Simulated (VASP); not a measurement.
# RbCl (Fm-3m) in VASP: a series of runs, part 2 of 2

VASP 6.6.1. The steps go on from the part before.

### 3 Elastic constants, PBEsol

This run uses another cell than the first one, of 24.44 Å³/atom.

INCAR reads:

```
SYSTEM = RbCl
PREC = Accurate
ENCUT = 500
EDIFF = 1E-8
ISMEAR = 0
SIGMA = 0.01
LREAL = .FALSE.
LASPH = .TRUE.
NELM = 120
ALGO = Normal
ISIF = 3
LWAVE = .FALSE.
LCHARG = .FALSE.
GGA = PS
IBRION = 6
NFREE = 2
POTIM = 0.015
NSW = 1
GGA_COMPAT = .FALSE.
```

KPOINTS reads:

```
regular mesh
0
G
  6 6 6
  0 0 0
```

POSCAR reads:

```
RbCl
1.0
    0.0000000000      2.9018321317      2.9018321317
    2.9018321317      0.0000000000      2.9018321317
    2.9018321317      2.9018321317      0.0000000000
Rb Cl
1 1
Direct
    0.0000000000      0.0000000000      0.0000000000
    0.5000000000      0.5000000000      0.5000000000
```

Potentials or basis: VASP PAW PBE potentials, release 64 (Rb_sv, Cl).

The run is started by

```sh
$ cat potpaw_PBE.64/Rb_sv/POTCAR potpaw_PBE.64/Cl/POTCAR > POTCAR
$ mpirun -np 1 vasp_std > vasp.out
```

OUTCAR:

```text
SYSTEM = RbCl
   PREC = Accurate
   ENCUT = 500
   EDIFF = 1E-8
   ISMEAR = 0
   LREAL = .FALSE.
   LASPH = .TRUE.
   NELM = 120
   ISIF = 3
   GGA = PS
   IBRION = 6
   NFREE = 2
   POTIM = 0.015
   NSW = 1

 ion  position               nearest neighbor table
   1  0.000  0.000  0.000-   2 2.90   2 2.90   2 2.90   2 2.90   2 2.90   2 2.90
   2  0.500  0.500  0.500-   1 2.90   1 2.90   1 2.90   1 2.90   1 2.90   1 2.90

  LATTYP: Found a face centered cubic cell.
 ALAT       =     5.8036642634

  Lattice vectors:

 A1 = (   0.0000000000,   2.9018321317,   2.9018321317)
 A2 = (   2.9018321317,   0.0000000000,   2.9018321317)
 A3 = (   2.9018321317,   2.9018321317,   0.0000000000)

Analysis of symmetry for initial positions (statically):
=====================================================================
 Subroutine PRICEL returns:
 Original cell was already a primitive cell.

 Routine SETGRP: Setting up the symmetry group for a
 face centered cubic supercell.

 Subroutine GETGRP returns: Found 48 space group operations
 (whereof 48 operations were pure point group operations)
 out of a pool of 48 trial point group operations.

The static configuration has the point symmetry O_h .

Analysis of symmetry for dynamics (positions and initial velocities):
=====================================================================
 Subroutine PRICEL returns:
 Original cell was already a primitive cell.

 Routine SETGRP: Setting up the symmetry group for a
 face centered cubic supercell.

 Subroutine GETGRP returns: Found 48 space group operations
 (whereof 48 operations were pure point group operations)
 out of a pool of 48 trial point group operations.

The dynamic configuration has the point symmetry O_h .

 Subroutine INISYM returns: Found 48 space group operations
 (whereof 48 operations are pure point group operations),
 and found     1 'primitive' translations

----------------------------------------------------------------------------------------

                                     Primitive cell

  volume of cell :      48.8705

  direct lattice vectors                    reciprocal lattice vectors
     0.000000000  2.901832132  2.901832132    -0.172304936  0.172304936  0.172304936
     2.901832132  0.000000000  2.901832132     0.172304936 -0.172304936  0.172304936
     2.901832132  2.901832132  0.000000000     0.172304936  0.172304936 -0.172304936

  length of vectors
     4.103810356  4.103810356  4.103810356     0.298440904  0.298440904  0.298440904

  position of ions in fractional coordinates (direct lattice)
     0.000000000  0.000000000  0.000000000
     0.500000000  0.500000000  0.500000000

[... 667 lines left out ...]

 number of electron      16.0000001 magnetization

 Free energy of the ion-electron system (eV)
  ---------------------------------------------------
  ext. energy  EPLUGINS =         0.00000000
  ---------------------------------------------------
  free energy    TOTEN  =        -6.19018196 eV

  energy without entropy =       -6.19018196  energy(sigma->0) =       -6.19018196

 E-fermi :   0.1333     XC(G=0):  -9.2394

 val. band max:        0.0229783615   @ k =   0.5000   0.5000   0.0000
 cond. band min:       5.2979636325   @ k =   0.0000   0.5000   0.5000
 fundamental gap:      5.2749852709
 Fermi energy:         0.1333051628

 k-point     1 :       0.0000    0.0000    0.0000
  band No.  band energies     occupation
      1     -23.3215      2.00000
      2     -12.4759      2.00000
      3      -7.3390      2.00000
      4      -7.3387      2.00000
      5      -7.3387      2.00000
      6      -0.0275      2.00000
      7      -0.0275      2.00000
      8      -0.0271      2.00000
      9       6.1871      0.00000
     10       7.7257      0.00000
     11       7.7260      0.00000
     12       7.7260      0.00000
[... 331 lines left out ...]
 k-point    24 :       0.0000   -0.3333    0.3333
  band No.  band energies     occupation
      1     -23.1896      2.00000
      2     -12.6681      2.00000
      3      -8.0588      2.00000
      4      -7.5045      2.00000
      5      -7.3636      2.00000
      6      -1.0038      2.00000
      7      -0.6286      2.00000
      8      -0.1058      2.00000
      9       7.4236      0.00000
     10       8.9229      0.00000
     11      10.7965      0.00000
     12      11.1398      0.00000

 [... further k-points ...]

------------------------ aborting loop because EDIFF is reached ----------------------------------------

  FORCE on cell =-STRESS in cart. coord.  units (eV):
  Direction    XX          YY          ZZ          XY          YZ          ZX
  --------------------------------------------------------------------------------------
  -------------------------------------------------------------------------------------
  Total        4.6386404      4.6313207      4.6313207      0.0000000      0.0000000     -0.0000000
  in kB      152.0738150    151.8338435    151.8338435      0.0000000      0.0000000     -0.0000000
  external PRESSURE =     151.9138340 kB  Pullay stress =       0.0000000 kB
[... 17 lines left out ...]
  FREE ENERGIE OF THE ION-ELECTRON SYSTEM (eV)
  ---------------------------------------------------
  free  energy   TOTEN  =        -6.1901819595 eV

  energy  without entropy=       -6.1901819595  energy(sigma->0) =       -6.19018196

 INTERNAL STRAIN TENSORS FROM STRAINED CELLS
 ============================================

 INTERNAL STRAIN TENSOR FOR ION    1 for displacements in x,y,z  (eV/Angst):
          X           Y           Z          XY          YZ          ZX
  --------------------------------------------------------------------------------
  x     0.00000     0.00000     0.00000     0.00000     0.00000     0.00000
  y     0.00000     0.00000     0.00000    -0.00000    -0.00000    -0.00000
  z     0.00000    -0.00000     0.00000     0.00000     0.00000    -0.00000

 INTERNAL STRAIN TENSORS FROM DISPLACED ATOMS
 ============================================

 INTERNAL STRAIN TENSOR FOR ION    1 for displacements in x,y,z  (eV/Angst):
          X           Y           Z          XY          YZ          ZX
  --------------------------------------------------------------------------------
  x     0.00000     0.00000     0.00000     0.00000     0.00000     0.00000
  y     0.00000     0.00000     0.00000     0.00000     0.00000     0.00000
  z     0.00000     0.00000     0.00000     0.00000     0.00000     0.00000

 INTERNAL STRAIN TENSOR FOR ION    2 for displacements in x,y,z  (eV/Angst):
          X           Y           Z          XY          YZ          ZX
  --------------------------------------------------------------------------------
  x     0.00000     0.00000     0.00000     0.00000     0.00000     0.00000
  y     0.00000     0.00000     0.00000     0.00000     0.00000     0.00000
  z     0.00000     0.00000     0.00000     0.00000     0.00000     0.00000

 Eigenvectors and eigenvalues of the dynamical matrix
 ----------------------------------------------------

   1 f  =    6.945151 THz    43.637671 2PiTHz  231.665301 cm-1    28.722824 meV
             X         Y         Z           dx          dy          dz
      0.000000  0.000000  0.000000    -0.541298    0.000000    0.000000
      2.901832  2.901832  2.901832     0.840831    0.000000    0.000000
[... 21 lines left out ...]
   6 f/i=    0.001437 THz     0.009027 2PiTHz    0.047925 cm-1     0.005942 meV
             X         Y         Z           dx          dy          dz
      0.000000  0.000000  0.000000     0.000000    0.000000    0.840831
      2.901832  2.901832  2.901832     0.000000    0.000000    0.541298

--------------------------------------------------------------------------------------------------------

 ELASTIC MODULI CONTR FROM IONIC RELAXATION (kBar)
 Direction    XX          YY          ZZ          XY          YZ          ZX
 --------------------------------------------------------------------------------
 XX           0.0000      0.0000      0.0000      0.0000      0.0000      0.0000
 YY           0.0000      0.0000      0.0000      0.0000      0.0000      0.0000
 ZZ           0.0000      0.0000      0.0000      0.0000      0.0000      0.0000
 XY           0.0000      0.0000      0.0000      0.0000      0.0000      0.0000
 YZ           0.0000      0.0000      0.0000      0.0000      0.0000      0.0000
 ZX           0.0000      0.0000      0.0000      0.0000      0.0000      0.0000
 --------------------------------------------------------------------------------

 TOTAL ELASTIC MODULI (kBar)
 Direction    XX          YY          ZZ          XY          YZ          ZX
 --------------------------------------------------------------------------------
 XX        1862.1078     60.7810     60.7810      0.0000      0.0000      0.0000
 YY          60.7810   1862.1078     60.7810      0.0000     -0.0000     -0.0000
 ZZ          60.7810     60.7810   1862.1078      0.0000      0.0000      0.0000
 XY           0.0000      0.0000      0.0000    -70.7329     -0.0000     -0.0000
 YZ           0.0000     -0.0000      0.0000     -0.0000    -70.7329      0.0000
 ZX           0.0000     -0.0000      0.0000     -0.0000      0.0000    -70.7329
 --------------------------------------------------------------------------------
```

It took 7.9 min on 1 thread of Intel Xeon 8259CL, shared host; peak memory 0.22 GiB.

What came out:

| Item | Value |
| --- | --- |
| Elastic constants C11, C12, C44 | 201, 21, -7 GPa |
| Voigt bulk modulus | 81 GPa |
| Highest phonon frequency at Γ, LO-TO splitting left out | 232 cm⁻¹ |

Phonon frequencies in cm⁻¹ (negative: imaginary):
```csv
q point,frequencies
"(0.000, 0.000, 0.000)",0 0 0 232 232 232
```

Elastic tensor in Voigt notation (GPa, in the Cartesian axes of the cell as first typed):
```
201  21  21   0   0   0
 21 201  21   0   0   0
 21  21 201   0   0   0
  0   0   0  -7   0   0
  0   0   0   0  -7   0
  0   0   0   0   0  -7
```

Clamped-ion elastic tensor (GPa):
```
201  21  21   0   0   0
 21 201  21   0   0   0
 21  21 201   0   0   0
  0   0   0  -7   0   0
  0   0   0   0  -7   0
  0   0   0   0   0  -7
```

Pressure term: the cell is under a pressure of 15.2 GPa, the mean of the first three numbers on the first "in kB" line of OUTCAR. That line isn't among those quoted here. By the convention of its IBRION = 6 tables, VASP leaves the pressure out of the nine constants of the upper-left block (C11, C12, …, C33). The slopes of stress against strain, which give the moduli and decide stability, include it. So 15.2 GPa was added to those nine, and the others, such as C44, are unchanged. That makes C11 201 GPa in place of 186, and the Voigt bulk modulus 81 GPa in place of 66. The table in the OUTCAR excerpt is as VASP printed it.

Caveat: the cell is under stress, which shifts elastic constants; the elastic tensor has a negative eigenvalue, so either the cell is unstable as it stands or the mesh is too thin; the PAW data sets were made with another functional, which shifts forces and pressure a little.

### 4 Elastic constants, PBEsol

This run uses another cell than the first one, of 26.25 Å³/atom.

INCAR reads:

```
ALGO = Normal
EDIFF = 1E-8
ENCUT = 500
GGA = PS
GGA_COMPAT = False
IBRION = 6
ISIF = 3
ISMEAR = 0
LASPH = True
LCHARG = False
LREAL = False
LWAVE = False
NELM = 120
NFREE = 2
NSW = 1
POTIM = 0.015
PREC = Accurate
SIGMA = 0.01
```

KPOINTS reads:

```
k-points
0
Gamma
  6 6 6
```

POSCAR reads:

```
RbCl
1.0
    0.0000000000      2.9720188135      2.9720188135
    2.9720188135      0.0000000000      2.9720188135
    2.9720188135      2.9720188135      0.0000000000
Rb Cl
1 1
Direct
    0.0000000000      0.0000000000      0.0000000000
    0.5000000000      0.5000000000      0.5000000000
```

The run is started by

```sh
$ cat potpaw_PBE.64/Rb_sv/POTCAR potpaw_PBE.64/Cl/POTCAR > POTCAR
$ mpirun -np 1 vasp_std > vasp.out
```

Wall time 6.1 min (1 thread of Intel Xeon 8259CL, shared host); peak memory 0.23 GiB.

The run converged. Its results:

- Elastic constants C11, C12, C44: 152, 16, -3 GPa
- Voigt bulk modulus: 61 GPa
- Highest phonon frequency at Γ, LO-TO splitting left out: 206 cm⁻¹

Phonon frequencies in cm⁻¹ (negative: imaginary):
```tsv
q point	frequencies
(0.000, 0.000, 0.000)	0 0 0 206 206 206
```

Elastic tensor in Voigt notation (GPa, in the Cartesian axes of the cell as first typed):
```
152  16  16   0   0   0
 16 152  16   0   0   0
 16  16 152   0   0   0
  0   0   0  -3   0   0
  0   0   0   0  -3   0
  0   0   0   0   0  -3
```

Clamped-ion elastic tensor (GPa):
```
152  16  16   0   0   0
 16 152  16   0   0   0
 16  16 152   0   0   0
  0   0   0  -3   0   0
  0   0   0   0  -3   0
  0   0   0   0   0  -3
```

Pressure term: here the cell is under a pressure of 10.1 GPa, so 10.1 GPa was added to the nine constants of the upper-left block (C11, C12, …, C33). That makes C11 152 GPa in place of 141, and the Voigt bulk modulus 61 GPa in place of 51.

Caveat: the cell is under stress, which shifts elastic constants; the elastic tensor has a negative eigenvalue, so either the cell is unstable as it stands or the mesh is too thin; the PAW data sets were made with another functional, which shifts forces and pressure a little.
